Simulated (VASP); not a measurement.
Input of a VASP 6.6.1 run:

File POSCAR:

```
N
1.0
    3.6290016496      0.0000000000      0.0000000000
   -1.8145008248      3.1428076190      0.0000000000
    0.0000000000      0.0000000000      5.8900000000
N
2
Direct
    0.3174239917      0.6348479835      0.2500000000
    0.6666666667      0.3333333333      0.7500000000
```

The input INCAR.step1:

```
SYSTEM = N
PREC = Accurate
ENCUT = 520
ISMEAR = 0
SIGMA = 0.05
LREAL = .False.
LASPH = .True.
NELM = 150
ISPIN = 2
MAGMOM = 3.2 3.2
NBANDS = 16
GGA = PE
ALGO = Normal
EDIFF = 1E-4
LWAVE = .True.
LCHARG = .False.
```

The input INCAR.step2:

```
SYSTEM = N
PREC = Accurate
ENCUT = 520
EDIFF = 1E-6
ISMEAR = 0
SIGMA = 0.05
LREAL = .False.
LASPH = .True.
NELM = 150
ALGO = Normal
ISIF = 2
LWAVE = .False.
LCHARG = .False.
ISPIN = 2
MAGMOM = 3.2 3.2
LORBIT = 11
METAGGA = R2SCAN
LMIXTAU = .True.
NBANDS = 16
ISTART = 1
```

Contents of KPOINTS:

```
Automatic mesh
0
Gamma
  6 6 4
  0 0 0
```

Potentials or basis: VASP PAW PBE potentials, release 64 (N).

The run is started by

```bash
$ cat potpaw_PBE.64/N/POTCAR > POTCAR
$ cp INCAR.step1 INCAR
$ mpirun -np 1 vasp_std > vasp.out
$ cp INCAR.step2 INCAR
$ mpirun -np 1 vasp_std > vasp.out
```

Q: Predict the net moment.

A: 6.00 μB per cell.

Q: What does it give for the band gap on the k mesh?

A: 3.93 eV.

Q: What does it give for the site moments?

A: N +1.99 μB.

Q: Estimate the pressure.

A: 0.2 GPa.

Forces on the atoms (eV/Å):
```
N    0.000  0.004  0.000
N    0.000 -0.004  0.000
```

Caveat: the cell differs from its parent crystal (+0.000) A along y and z); the nearest neighbours stand farther apart than a usual bond; the PAW data sets were made with another functional, which shifts forces and pressure a little. A k mesh can miss the band edges.

Run time: the r2SCAN single point behind this (2 atoms in its input) took 5.7 min of wall time on one MPI rank of AMD EPYC 7R13. The host was shared, so the time is rough.
